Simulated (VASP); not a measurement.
# Ti14Sn (a cell with a defect) in VASP: settings compared, part 2 of 2

VASP 6.6.1.

## 3. Single point, PBE

Input file INCAR:

```
SYSTEM = Ti14Sn
  PREC = Accurate
  ENCUT = 400
  EDIFF = 1E-6
  ISMEAR = 1
  SIGMA = 0.1
  LREAL = .False.
  LASPH = .True.
  NELM = 120
  ALGO = Normal
  ISIF = 2
  LWAVE = .False.
  LCHARG = .False.
  GGA = PE
  NBANDS = 104
  GGA_COMPAT = .False.
```

Input file KPOINTS:

```
Automatic mesh
0
Gamma
  4 4 2
  0 0 0
```

Input file POSCAR:

```
Ti14Sn
1.0
    5.8787149777      0.0000000586      0.0000000000
   -2.9393575400      5.0911164827      0.0000000000
    0.0000000000      0.0000000000      9.2970418700
Ti Sn
14 1
Direct
    0.1626129667      0.3333834322      0.1189968570
    0.3362130922      0.1568245853      0.8763298797
    0.1716538443      0.8269484783      0.1216971774
    0.3377694601      0.6691378019      0.3823155538
    0.1476651232      0.8186198418      0.6278447550
    0.3343089270      0.6586322412      0.8711288798
    0.6661102046      0.3244241104      0.1206170814
    0.8266597232      0.1638319684      0.3802557463
    0.6654452088      0.3537622836      0.6275045937
    0.8403959426      0.1693049562      0.8700227698
    0.6635587915      0.8379136164      0.1160586337
    0.8281926971      0.6663444935      0.3690742410
    0.6790408885      0.8340586598      0.6268254733
    0.8355831683      0.6637530568      0.8766136907
    0.3234393047      0.1680403047      0.3794524757
```

Potentials or basis: VASP PAW PBE potentials, release 64 (Ti_sv, Sn_d).

Run with:

```sh
$ cat potpaw_PBE.64/Ti_sv/POTCAR potpaw_PBE.64/Sn_d/POTCAR > POTCAR
$ mpirun -np 1 vasp_std > vasp.out
```

OUTCAR:

```text
SYSTEM = Ti14Sn
   PREC = Accurate
   ENCUT = 400
   EDIFF = 1E-6
   ISMEAR = 1
   LREAL = .False.
   LASPH = .True.
   NELM = 120
   ISIF = 2
   GGA = PE

 ion  position               nearest neighbor table
   1  0.163  0.333  0.119-  10 2.84   6 2.84   2 2.88   3 2.88   7 2.89  15 2.94
   2  0.336  0.157  0.876-   7 2.82   3 2.83   9 2.86   1 2.88   5 2.88
   3  0.172  0.827  0.122-   2 2.83  14 2.85  11 2.86   6 2.88   1 2.88  12 2.89   7 2.92  15 2.96

   4  0.338  0.669  0.382-  13 2.86   5 2.87   8 2.89  12 2.89  15 2.90  15 2.98
   5  0.148  0.819  0.628-   9 2.79  13 2.80  14 2.81   4 2.87   6 2.87   2 2.88  12 2.90  15 2.92

   6  0.334  0.659  0.871-  11 2.83   1 2.84   5 2.87  13 2.87   3 2.88  10 2.89
   7  0.666  0.324  0.121-   2 2.82  14 2.85  11 2.85  10 2.87   1 2.89  12 2.89   8 2.92   3 2.92
                            15 2.97
   8  0.827  0.164  0.380-  13 2.84   4 2.89  15 2.91   9 2.91   7 2.92  15 2.97
   9  0.665  0.354  0.628-  13 2.78   5 2.79  14 2.80   2 2.86  12 2.88  15 2.89  10 2.90   8 2.91
[... 7 lines left out ...]
  14  0.836  0.664  0.877-   9 2.80   5 2.81  11 2.84   3 2.85   7 2.85  13 2.86
  15  0.323  0.168  0.379-   9 2.89   4 2.90   8 2.91   5 2.92  12 2.93   1 2.94  12 2.95   3 2.96
                             8 2.97   7 2.97   4 2.98

  LATTYP: Found a hexagonal cell.
 ALAT       =     5.8787149777
 C/A-ratio  =     1.5814751872

  Lattice vectors:

 A1 = (   5.8787149777,   0.0000000586,   0.0000000000)
 A2 = (  -2.9393575400,   5.0911164827,   0.0000000000)
 A3 = (   0.0000000000,   0.0000000000,   9.2970418700)

Analysis of symmetry for initial positions (statically):
=====================================================================
 Subroutine PRICEL returns:
 Original cell was already a primitive cell.

 Routine SETGRP: Setting up the symmetry group for a
 hexagonal supercell.

 Subroutine GETGRP returns: Found  1 space group operations
 (whereof  1 operations were pure point group operations)
 out of a pool of 24 trial point group operations.

The static configuration has the point symmetry C_1 .

Analysis of symmetry for dynamics (positions and initial velocities):
=====================================================================
 Subroutine PRICEL returns:
 Original cell was already a primitive cell.

 Routine SETGRP: Setting up the symmetry group for a
 hexagonal supercell.

 Subroutine GETGRP returns: Found  1 space group operations
 (whereof  1 operations were pure point group operations)
 out of a pool of 24 trial point group operations.

The dynamic configuration has the point symmetry C_1 .

 Subroutine INISYM returns: Found  1 space group operations
 (whereof  1 operations are pure point group operations),
 and found     1 'primitive' translations

----------------------------------------------------------------------------------------

                                     Primitive cell

  volume of cell :     278.2532

  direct lattice vectors                    reciprocal lattice vectors
     5.878714978  0.000000059  0.000000000     0.170105201  0.098210286  0.000000000
[... 94 lines left out ...]
   ions per type =              14   1
   NGX,Y,Z   is equivalent  to a cutoff of  11.31, 11.31, 11.44 a.u.
   NGXF,Y,Z  is equivalent  to a cutoff of  22.62, 22.62, 22.89 a.u.
 SYSTEM =  Ti14Sn
   PREC   = accura    normal or accurate (medium, high low for compatibility)
   ISTART =      0    job   : 0-new  1-cont  2-samecut
   ICHARG =      2    charge: 1-file 2-atom 10-const
   ISPIN  =      1    spin polarized calculation?
   LNONCOLLINEAR =      F non collinear calculations
   LSORBIT =      F    spin-orbit coupling
   LASPH  =      T    aspherical Exc in radial PAW
   ENCUT  =  400.0 eV  29.40 Ry    5.42 a.u.   9.59  9.59 15.16*2*pi/ulx,y,z
   NELM   =    120;   NELMIN=  2; NELMDL= -5     # of ELM steps
   EDIFF  = 0.1E-05   stopping-criterion for ELM
   LREAL  =      F    real-space projection
   EDIFFG = 0.1E-04   stopping-criterion for IOM
   NSW    =      0    number of steps for IOM
   IBRION =     -1    ionic relax: 0-MD 1-quasi-New 2-CG
   NFREE  =      0    steps in history (QN), initial steepest desc. (CG)
   ISIF   =      2    stress and relaxation
   ISYM   =      2    0-nonsym 1-usesym 2-fastsym
   POTIM  = 0.5000    time-step for ionic-motion
   TEBEG  =    0.0;   TEEND  =   0.0 temperature during run
   PSTRESS=    0.0 pullay stress
   NELECT =     182.0000    total number of electrons
   NUPDOWN=      -1.0000    fix difference up-down
   EMIN   =  10.00;   EMAX   =-10.00  energy-range for DOS
   EFERMI =   0.00;   METHOD = LEGACY
   ISMEAR =     1;   SIGMA  =   0.10  broadening in eV -4-tet -1-fermi 0-gaus
   EFERMI_NEDOS =   21; number of points for ismear=-14 and -15
   IALGO  =     38    algorithm
   IMIX   =      4    mixing-type and parameters
     AMIX     =   0.40;   BMIX     =  1.00
     AMIX_MAG =   1.60;   BMIX_MAG =  1.00
  volume/ion in A,a.u.               =      18.55       125.18
  Fermi-wavevector in a.u.,A,eV,Ry     =   1.421080  2.685452 27.476538  2.019469
  Thomas-Fermi vector in A             =   2.541928
   LORBIT       =      0    0 simple, 1 ext, 2 COOP (PROOUT), +10 PAW based schemes
   GGA     = PE    functional components
   LHFCALC =     F    Hartree Fock is set to
   AEXX    =    0.0000 exact exchange contribution
   IVDW    =     0    specifies the selected vdW correction
   LEPSILON=     F    determine dielectric tensor
   LRPA    =     F    only Hartree local field effects (RPA)
 non-spin polarized calculation
 Methfessel and Paxton  Order N= 1 SIGMA  =   0.10
  energy-cutoff  :      400.00
  volume of cell :      278.25
 maximum number of plane-waves:      5107
 NGX is ok and might be reduce to    40
   NGX = 19   NGY = 19   NGZ = 31

 number of electron     181.9999991 magnetization

 Free energy of the ion-electron system (eV)
  ---------------------------------------------------
  ext. energy  EPLUGINS =         0.00000000
  ---------------------------------------------------
  free energy    TOTEN  =      -112.32510680 eV

  energy without entropy =     -112.32758896  energy(sigma->0) =     -112.32593419

 E-fermi :   7.8755     XC(G=0): -11.2014

 val. band max:        7.8754322563   @ k =  -0.2500   0.5000   0.0000
 cond. band min:       7.8769606014   @ k =   0.2500   0.2500   0.5000
 fundamental gap:      0.0015283451
 Fermi energy:         7.8754804411

 k-point     1 :       0.0000    0.0000    0.0000
  band No.  band energies     occupation
      1     -48.9181      2.00000
      2     -48.8812      2.00000
      3     -48.8574      2.00000
      4     -48.8403      2.00000
      5     -48.8133      2.00000
      6     -48.8008      2.00000
[... 2109 lines left out ...]
    102       8.6309     -0.00000
    103       8.7130     -0.00000
 [bands above 103 left out]

------------------------ aborting loop because EDIFF is reached ----------------------------------------

  FORCE on cell =-STRESS in cart. coord.  units (eV):
  Direction    XX          YY          ZZ          XY          YZ          ZX
  --------------------------------------------------------------------------------------
  -------------------------------------------------------------------------------------
  Total       -3.2973428     -2.8156842     -4.6185474      0.2089553     -0.0088521      0.6379886
  in kB      -18.9860429    -16.2126610    -26.5935160      1.2031608     -0.0509704      3.6735276
  external PRESSURE =     -20.5974066 kB  Pullay stress =       0.0000000 kB

 VOLUME and BASIS-vectors are now :
 -----------------------------------------------------------------------------
  energy-cutoff  :      400.00
  volume of cell :      278.25
      direct lattice vectors                 reciprocal lattice vectors
     5.878714978  0.000000059  0.000000000     0.170105201  0.098210286  0.000000000
    -2.939357540  5.091116483  0.000000000    -0.000000002  0.196420569  0.000000000
     0.000000000  0.000000000  9.297041870     0.000000000  0.000000000  0.107561095

 POSITION                                       TOTAL-FORCE (eV/Angst)
 -----------------------------------------------------------------------------------
     -0.02398      1.69729      1.10632         0.006523     -0.002550     -0.002895
      1.51554      0.79841      8.14728        -0.000566     -0.006183     -0.005382
     -1.42159      4.21009      1.13142         0.012530      0.001658     -0.004283
      0.01882      3.40666      3.55440         0.003907     -0.001579     -0.003569
     -1.53814      4.16769      5.83710        -0.002587      0.005149      0.002838
      0.02935      3.35317      8.09892        -0.003979      0.016880      0.010383
      2.96227      1.65168      1.12138         0.010578     -0.011055     -0.008359
      4.37814      0.83409      3.53525         0.002264      0.001055      0.006451
      2.87213      1.80105      5.83394         0.003110     -0.005007      0.016337
      4.44280      0.86195      8.08864        -0.013345     -0.001071     -0.000112
      1.43795      4.26592      1.07900        -0.012991     -0.002263     -0.000186
      2.91008      3.39244      3.43130        -0.006074      0.004479      0.010068
      1.54029      4.24629      5.82762         0.000799     -0.000039      0.000655
      2.96115      3.37924      8.14991         0.007055      0.001266     -0.016338
      1.40748      0.85551      3.52779        -0.007225     -0.000739     -0.005606
 -----------------------------------------------------------------------------------
    total drift:                               -0.001025      0.000033     -0.002306

  FREE ENERGIE OF THE ION-ELECTRON SYSTEM (eV)
  ---------------------------------------------------
  free  energy   TOTEN  =      -112.3251068012 eV

  energy  without entropy=     -112.3275889607  energy(sigma->0) =     -112.32593419
```

It took 8.9 min on 1 thread of Intel Xeon 6975P-C (Granite Rapids), shared host; peak memory 0.46 GiB.

What came out:

* Free energy: -112.3251 eV
* Pressure: -2.1 GPa
* Largest force: 0.020 eV/Å
* Band gap on the k mesh: zero (band 91 reaches 8.34 eV, above the bottom of band 92 at 7.75 eV)

Forces in eV/Å, atoms in the order of the input:
```
Ti   0.007 -0.003 -0.003
Ti  -0.001 -0.006 -0.005
Ti   0.013  0.002 -0.004
Ti   0.004 -0.002 -0.004
Ti  -0.003  0.005  0.003
Ti  -0.004  0.017  0.010
Ti   0.011 -0.011 -0.008
Ti   0.002  0.001  0.006
Ti   0.003 -0.005  0.016
Ti  -0.013 -0.001  0.000
Ti  -0.013 -0.002  0.000
Ti  -0.006  0.004  0.010
Ti   0.001  0.000  0.001
Ti   0.007  0.001 -0.016
Sn  -0.007 -0.001 -0.006
```

Levels at points of the mesh, in eV from the Fermi level:
```csv
k point,band 88,band 89,band 90,band 91,band 92,band 93,band 94,band 95
"(0.00, 0.00, 0.00)",-0.33,-0.26,0.05,0.47,0.54,0.58,0.62,0.62
"(0.50, 0.00, 0.00)",-0.35,-0.29,-0.18,-0.14,0.00,0.12,0.17,0.20
"(0.00, 0.50, 0.00)",-0.36,-0.29,-0.15,-0.14,-0.01,0.12,0.16,0.22
"(0.50, 0.50, 0.00)",-0.34,-0.33,-0.25,-0.14,-0.08,0.07,0.12,0.21
"(0.00, 0.00, 0.50)",-0.44,-0.40,-0.02,0.36,0.41,0.56,0.71,0.74
"(0.50, 0.00, 0.50)",-0.30,-0.27,-0.19,-0.07,0.11,0.15,0.16,0.29
"(0.00, 0.50, 0.50)",-0.30,-0.24,-0.19,-0.07,0.07,0.15,0.20,0.32
"(0.50, 0.50, 0.50)",-0.33,-0.28,-0.21,-0.18,-0.07,0.17,0.26,0.31
```

Caveat: spin-orbit coupling is left out, which moves the levels of the heavy elements.

## 4. Single point, PBE

Input file INCAR:

```
  PREC = Accurate
  ENCUT = 400
  EDIFF = 1E-6
  ISMEAR = 1
  SIGMA = 0.1
  LREAL = F
  LASPH = T
  NELM = 120
  ALGO = Normal
  ISIF = 2
  LWAVE = F
  LCHARG = F
  GGA = PE
  NBANDS = 104
  GGA_COMPAT = F
```

Input file KPOINTS:

```
regular mesh
0
Gamma
  4 4 2
```

Input file POSCAR:

```
Ti14Sn
1.0
    5.8787149800      0.0000000600      0.0000000000
   -2.9393575400      5.0911164800      0.0000000000
    0.0000000000      0.0000000000      9.2970418700
Ti Sn
14 1
Direct
    0.1613082762      0.3391882952      0.1237684756
    0.3353862449      0.1642532910      0.8809555971
    0.1672312487      0.8394558555      0.1290246566
    0.3534046763      0.6742188486      0.3720070263
    0.1629663585      0.8281536620      0.6182057990
    0.3262630501      0.6693179615      0.8784391779
    0.6595460884      0.3308927391      0.1293040460
    0.8285457619      0.1458014870      0.3719855167
    0.6715954737      0.3355825026      0.6184217022
    0.8310904217      0.1735818566      0.8786861411
    0.6643163751      0.8347366600      0.1233464342
    0.8264987720      0.6702349212      0.3727591552
    0.6700434303      0.8303034343      0.6305949877
    0.8370815291      0.6615481229      0.8836659372
    0.1733691906      0.3275269658      0.6204434764
```

Run with:

```sh
$ cat potpaw_PBE.64/Ti_sv/POTCAR potpaw_PBE.64/Sn_d/POTCAR > POTCAR
$ mpirun -np 1 vasp_std > vasp.out
```

Run time: 9 min. Hardware: 1 thread of Intel Xeon 6975P-C (Granite Rapids), shared host; peak memory 0.46 GiB.

It converged, with:

| Item | Value |
| --- | --- |
| Free energy | -112.3254 eV |
| Pressure | -2.0 GPa |
| Largest force | 0.011 eV/Å |
| Band gap on the k mesh | zero (band 91 reaches 8.34 eV, above the bottom of band 92 at 7.74 eV) |

Forces on the atoms (eV/Å):
```
Ti   0.000  0.000  0.001
Ti   0.003  0.000  0.001
Ti   0.002 -0.003 -0.004
Ti  -0.005 -0.005 -0.001
Ti   0.000  0.001 -0.004
Ti   0.002  0.006  0.009
Ti   0.002  0.001 -0.002
Ti  -0.001  0.004  0.000
Ti   0.002  0.002  0.001
Ti  -0.005 -0.004  0.005
Ti   0.000  0.002 -0.004
Ti   0.002 -0.003  0.002
Ti  -0.004 -0.001  0.001
Ti   0.001  0.001 -0.003
Sn  -0.001  0.000 -0.002
```

Stress tensor (GPa, compression positive):
```
-1.81  0.12  0.27
 0.12 -1.65 -0.12
 0.27 -0.12 -2.68
```

Levels at points of the mesh, in eV from the Fermi level:
```
           k point  band 89  band 90  band 91  band 92  band 93  band 94
(0.00, 0.00, 0.00)    -0.26     0.05     0.47     0.55     0.58     0.62
(0.50, 0.00, 0.00)    -0.29    -0.16    -0.13    -0.02     0.14     0.15
(0.00, 0.50, 0.00)    -0.29    -0.16    -0.13    -0.02     0.14     0.15
(0.50, 0.50, 0.00)    -0.33    -0.25    -0.14    -0.08     0.09     0.10
(0.00, 0.00, 0.50)    -0.40    -0.02     0.38     0.40     0.56     0.71
(0.50, 0.00, 0.50)    -0.27    -0.19    -0.07     0.09     0.15     0.18
(0.00, 0.50, 0.50)    -0.26    -0.19    -0.07     0.09     0.15     0.19
(0.50, 0.50, 0.50)    -0.27    -0.21    -0.18    -0.07     0.17     0.26
```

Caveat: spin-orbit coupling is left out, which moves the levels of the heavy elements.
